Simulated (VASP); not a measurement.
# Cs (Pm-3n) in VASP: single point with BLYP

Aim: the single point of Cs with BLYP.

All numbers are computed with VASP 6.6.1; they aren't measurements. Logs are shortened: lines on timing, memory, paths and dates and some standing lists are left out, and cuts for length are marked.

### 1 The cell of the first run

Symmetry: Pm-3n, No. 223, cubic system. The conventional cell has a = 10.046 Å, b = 10.046 Å, c = 10.046 Å, α = 90.00°, β = 90.00°, γ = 90.00°.

### 2 Single point, BLYP

Contents of INCAR:

```
SYSTEM = Cs
PREC     = Accurate       ! precision mode
ENCUT    = 520            ! plane-wave cutoff, eV
EDIFF    = 1E-6           ! SCF threshold, eV
ISMEAR   = -1             ! smearing method
SIGMA    = 0.1            ! smearing width, eV
LREAL    = .False.        ! projectors in reciprocal space
LASPH    = .True.         ! aspherical terms in the spheres
NELM     = 80             ! most SCF steps
ALGO     = Normal         ! electronic algorithm
ISIF     = 2              ! what is computed and relaxed
LWAVE    = .False.        ! write WAVECAR
LCHARG   = .False.        ! write CHGCAR
GGA      = B5             ! functional
ALDAX    = 1.0          
AGGAX    = 1.0          
AGGAC    = 1.0          
ALDAC    = 0.0          
NBANDS   = 46             ! bands
```

Contents of KPOINTS:

```
regular mesh
0
Gamma
  4 4 4
  0 0 0
```

Contents of POSCAR:

```
Cs
1.0
   10.0460601760      0.0000000000      0.0000000000
    0.0000000000     10.0460601760      0.0000000000
    0.0000000000      0.0000000000     10.0460601760
Cs
8
Direct
    1.0000000000      1.0000000000      1.0000000000
    0.5000000000      0.5000000000      0.5000000000
    0.2500000000      0.0000000000      0.5000000000
    0.7500000000      1.0000000000      0.5000000000
    0.5000000000      0.2500000000      0.0000000000
    0.5000000000      0.7500000000      0.0000000000
    1.0000000000      0.5000000000      0.2500000000
    1.0000000000      0.5000000000      0.7500000000
```

Potentials or basis: VASP PAW PBE potentials, release 64 (Cs_sv).

Launch:

```sh
cat potpaw_PBE.64/Cs_sv/POTCAR > POTCAR
mpirun -np 1 vasp_std > vasp.out
```

OUTCAR:

```text
SYSTEM = Cs
   PREC = Accurate
   ENCUT = 520
   EDIFF = 1E-6
   ISMEAR = -1
   LREAL = .False.
   LASPH = .True.
   NELM = 80
   ISIF = 2
   GGA = B5

 ion  position               nearest neighbor table
   1  0.000  0.000  0.000-
   2  0.500  0.500  0.500-
   3  0.250  0.000  0.500-
   4  0.750  0.000  0.500-
   5  0.500  0.250  0.000-
   6  0.500  0.750  0.000-
   7  0.000  0.500  0.250-
   8  0.000  0.500  0.750-

  LATTYP: Found a simple cubic cell.
 ALAT       =    10.0460601760

  Lattice vectors:

 A1 = (  10.0460601760,   0.0000000000,   0.0000000000)
 A2 = (   0.0000000000,  10.0460601760,   0.0000000000)
 A3 = (   0.0000000000,   0.0000000000,  10.0460601760)

Analysis of symmetry for initial positions (statically):
=====================================================================
 Subroutine PRICEL returns:
 Original cell was already a primitive cell.

 Routine SETGRP: Setting up the symmetry group for a
 simple cubic supercell.

 Subroutine GETGRP returns: Found 48 space group operations
 (whereof 24 operations were pure point group operations)
 out of a pool of 48 trial point group operations.

The static configuration has the point symmetry T_h .
 The point group associated with its full space group is O_h .

Analysis of symmetry for dynamics (positions and initial velocities):
=====================================================================
 Subroutine PRICEL returns:
 Original cell was already a primitive cell.

 Routine SETGRP: Setting up the symmetry group for a
 simple cubic supercell.

 Subroutine GETGRP returns: Found 48 space group operations
 (whereof 24 operations were pure point group operations)
 out of a pool of 48 trial point group operations.

The dynamic configuration has the point symmetry T_h .
 The point group associated with its full space group is O_h .

 Subroutine INISYM returns: Found 48 space group operations
 (whereof 24 operations are pure point group operations),
 and found     1 'primitive' translations

----------------------------------------------------------------------------------------

                                     Primitive cell

  volume of cell :    1013.8818

  direct lattice vectors                    reciprocal lattice vectors
    10.046060176  0.000000000  0.000000000     0.099541510  0.000000000  0.000000000
     0.000000000 10.046060176  0.000000000     0.000000000  0.099541510  0.000000000
     0.000000000  0.000000000 10.046060176     0.000000000  0.000000000  0.099541510

  length of vectors
    10.046060176 10.046060176 10.046060176     0.099541510  0.099541510  0.099541510

  position of ions in fractional coordinates (direct lattice)
     0.000000000  0.000000000  0.000000000
     0.500000000  0.500000000  0.500000000
     0.250000000  0.000000000  0.500000000
     0.750000000  0.000000000  0.500000000
     0.500000000  0.250000000  0.000000000
     0.500000000  0.750000000  0.000000000
     0.000000000  0.500000000  0.250000000
     0.000000000  0.500000000  0.750000000

  ion indices of the primitive-cell ions
   primitive index   ion index
                 1           1
                 2           2
                 3           3
                 4           4
                 5           5
                 6           6
                 7           7
                 8           8

----------------------------------------------------------------------------------------

 KPOINTS: regular mesh

Automatic generation of k-mesh.
 Grid dimensions read from file:
 generate k-points for:    4    4    4

 Generating k-lattice:

  Cartesian coordinates                     Fractional coordinates (reciprocal lattice)
     0.024885378  0.000000000  0.000000000     0.250000000  0.000000000  0.000000000
     0.000000000  0.024885378  0.000000000     0.000000000  0.250000000  0.000000000
     0.000000000  0.000000000  0.024885378     0.000000000  0.000000000  0.250000000

  Length of vectors
     0.024885378  0.024885378  0.024885378

  Shift w.r.t. Gamma in fractional coordinates (k-lattice)
     0.000000000  0.000000000  0.000000000

 Subroutine IBZKPT returns following result:
 ===========================================

 Found     10 irreducible k-points:

 Following reciprocal coordinates:
            Coordinates               Weight
  0.000000  0.000000  0.000000      1.000000
  0.250000  0.000000  0.000000      6.000000
  0.500000  0.000000  0.000000      3.000000
  0.250000  0.250000  0.000000     12.000000
  0.500000  0.250000  0.000000     12.000000
  0.500000  0.500000  0.000000      3.000000
  0.250000  0.250000  0.250000      8.000000
  0.500000  0.250000  0.250000     12.000000
  0.500000  0.500000  0.250000      6.000000
  0.500000  0.500000  0.500000      1.000000
   k-points           NKPTS =     10   k-points in BZ     NKDIM =     10   number of bands    NBANDS=     46
   number of dos      NEDOS =    301   number of ions     NIONS =      8
   total plane-waves  NPLWV = 512000
   dimension x,y,z NGX =    80 NGY =   80 NGZ =   80
   dimension x,y,z NGXF=   160 NGYF=  160 NGZF=  160
   ions per type =               8
   NGX,Y,Z   is equivalent  to a cutoff of  13.24, 13.24, 13.24 a.u.
   NGXF,Y,Z  is equivalent  to a cutoff of  26.48, 26.48, 26.48 a.u.
 SYSTEM =  Cs
   PREC   = accura    normal or accurate (medium, high low for compatibility)
   ISTART =      0    job   : 0-new  1-cont  2-samecut
   ICHARG =      2    charge: 1-file 2-atom 10-const
   ISPIN  =      1    spin polarized calculation?
   LNONCOLLINEAR =      F non collinear calculations
   LSORBIT =      F    spin-orbit coupling
   LASPH  =      T    aspherical Exc in radial PAW
   ENCUT  =  520.0 eV  38.22 Ry    6.18 a.u.  18.68 18.68 18.68*2*pi/ulx,y,z
   NELM   =     80;   NELMIN=  2; NELMDL= -5     # of ELM steps
   EDIFF  = 0.1E-05   stopping-criterion for ELM
   LREAL  =      F    real-space projection
   EDIFFG = 0.1E-04   stopping-criterion for IOM
   NSW    =      0    number of steps for IOM
   IBRION =     -1    ionic relax: 0-MD 1-quasi-New 2-CG
   NFREE  =      0    steps in history (QN), initial steepest desc. (CG)
   ISIF   =      2    stress and relaxation
   ISYM   =      2    0-nonsym 1-usesym 2-fastsym
   POTIM  = 0.5000    time-step for ionic-motion
   TEBEG  =    0.0;   TEEND  =   0.0 temperature during run
   PSTRESS=    0.0 pullay stress
   NELECT =      72.0000    total number of electrons
   NUPDOWN=      -1.0000    fix difference up-down
   EMIN   =  10.00;   EMAX   =-10.00  energy-range for DOS
   EFERMI =   0.00;   METHOD = LEGACY
   ISMEAR =    -1;   SIGMA  =   0.10  broadening in eV -4-tet -1-fermi 0-gaus
   EFERMI_NEDOS =   21; number of points for ismear=-14 and -15
   IALGO  =     38    algorithm
   IMIX   =      4    mixing-type and parameters
     AMIX     =   0.40;   BMIX     =  1.00
     AMIX_MAG =   1.60;   BMIX_MAG =  1.00
  volume/ion in A,a.u.               =     126.74       855.25
  Fermi-wavevector in a.u.,A,eV,Ry     =   0.677938  1.281117  6.253234  0.459600
  Thomas-Fermi vector in A             =   1.755694
   LORBIT       =      0    0 simple, 1 ext, 2 COOP (PROOUT), +10 PAW based schemes
   GGA     = B5    functional components
   LHFCALC =     F    Hartree Fock is set to
   AEXX    =    0.0000 exact exchange contribution
   IVDW    =     0    specifies the selected vdW correction
   LEPSILON=     F    determine dielectric tensor
   LRPA    =     F    only Hartree local field effects (RPA)
 non-spin polarized calculation
  energy-cutoff  :      520.00
  volume of cell :     1013.88
 maximum number of plane-waves:     27400
 NGX is ok and might be reduce to    80

 number of electron      71.9999992 magnetization

 Free energy of the ion-electron system (eV)
  ---------------------------------------------------
  ext. energy  EPLUGINS =         0.00000000
  ---------------------------------------------------
  free energy    TOTEN  =        -4.30296089 eV

  energy without entropy =       -3.98626137  energy(sigma->0) =       -4.14461113

 E-fermi :   0.6503     XC(G=0):  -4.7440

 val. band max:        0.6067915749   @ k =   0.2500   0.0000   0.0000
 cond. band min:       0.7020355260   @ k =   0.2500   0.2500   0.0000
 fundamental gap:      0.0952439511
 Fermi energy:         0.6502555707

 k-point     1 :       0.0000    0.0000    0.0000
  band No.  band energies     occupation
      1     -23.3531      2.00000
      2     -23.3519      2.00000
      3     -23.3519      2.00000
      4     -23.3458      2.00000
      5     -23.3458      2.00000
      6     -23.3458      2.00000
[... 38 lines left out ...]
     45       1.6557      0.00009
     46       1.7320      0.00004

 k-point     2 :       0.2500    0.0000    0.0000
  band No.  band energies     occupation
      1     -23.3528      2.00000
      2     -23.3521      2.00000
      3     -23.3512      2.00000
      4     -23.3468      2.00000
      5     -23.3458      2.00000
      6     -23.3458      2.00000
[... 38 lines left out ...]
     45       1.7172      0.00005
     46       1.7172      0.00005

 k-point     3 :       0.5000    0.0000    0.0000
  band No.  band energies     occupation
      1     -23.3524      2.00000
      2     -23.3524      2.00000
      3     -23.3490      2.00000
      4     -23.3490      2.00000
      5     -23.3458      2.00000
      6     -23.3458      2.00000
[... 332 lines left out ...]
     45       1.9024      0.00001
     46       1.9065      0.00001

 k-point    10 :       0.5000    0.5000    0.5000
  band No.  band energies     occupation
      1     -23.3491      2.00000
      2     -23.3491      2.00000
      3     -23.3491      2.00000
      4     -23.3491      2.00000
      5     -23.3491      2.00000
      6     -23.3491      2.00000
[... 38 lines left out ...]
     45       2.0640      0.00000
     46       2.0640      0.00000

------------------------ aborting loop because EDIFF is reached ----------------------------------------

  FORCE on cell =-STRESS in cart. coord.  units (eV):
  Direction    XX          YY          ZZ          XY          YZ          ZX
  --------------------------------------------------------------------------------------
  -------------------------------------------------------------------------------------
  Total        0.0280711      0.0280711      0.0280711     -0.0000000      0.0000000      0.0000000
  in kB        0.0443591      0.0443591      0.0443591     -0.0000000      0.0000000      0.0000000
  external PRESSURE =       0.0443591 kB  Pullay stress =       0.0000000 kB

 VOLUME and BASIS-vectors are now :
 -----------------------------------------------------------------------------
  energy-cutoff  :      520.00
  volume of cell :     1013.88
      direct lattice vectors                 reciprocal lattice vectors
    10.046060176  0.000000000  0.000000000     0.099541510  0.000000000  0.000000000
     0.000000000 10.046060176  0.000000000     0.000000000  0.099541510  0.000000000
     0.000000000  0.000000000 10.046060176     0.000000000  0.000000000  0.099541510

 POSITION                                       TOTAL-FORCE (eV/Angst)
 -----------------------------------------------------------------------------------
      0.00000      0.00000      0.00000         0.000000     -0.000000      0.000000
      5.02303      5.02303      5.02303         0.000000     -0.000000      0.000000
      2.51152      0.00000      5.02303         0.000000     -0.000000     -0.000000
      7.53455      0.00000      5.02303        -0.000000      0.000000     -0.000000
      5.02303      2.51152      0.00000        -0.000000     -0.000000      0.000000
      5.02303      7.53455      0.00000         0.000000      0.000000     -0.000000
      0.00000      5.02303      2.51152         0.000000      0.000000     -0.000000
      0.00000      5.02303      7.53455         0.000000      0.000000      0.000000
 -----------------------------------------------------------------------------------
    total drift:                                0.000000     -0.000000      0.000000

  FREE ENERGIE OF THE ION-ELECTRON SYSTEM (eV)
  ---------------------------------------------------
  free  energy   TOTEN  =        -4.3029608921 eV

  energy  without entropy=       -3.9862613691  energy(sigma->0) =       -4.14461113
```

Wall time 13 min (1 thread of Intel Xeon Platinum 8259CL at 2.50GHz (Skylake/Cascade Lake), shared host); peak memory 1.1 GiB.

Results:

```yaml
Free_energy: -4.3030 eV
Pressure: 0.0 GPa
Band_gap_on_the_k_mesh: zero (bands 36 and 37 overlap by 0.31 eV)
```

Caveat: the PAW data sets were made with another functional, which shifts forces and pressure a little; spin-orbit coupling is left out, which moves the levels of the heavy elements.

The gap in the log of VASP goes by the Fermi energy; the results here count the filled bands.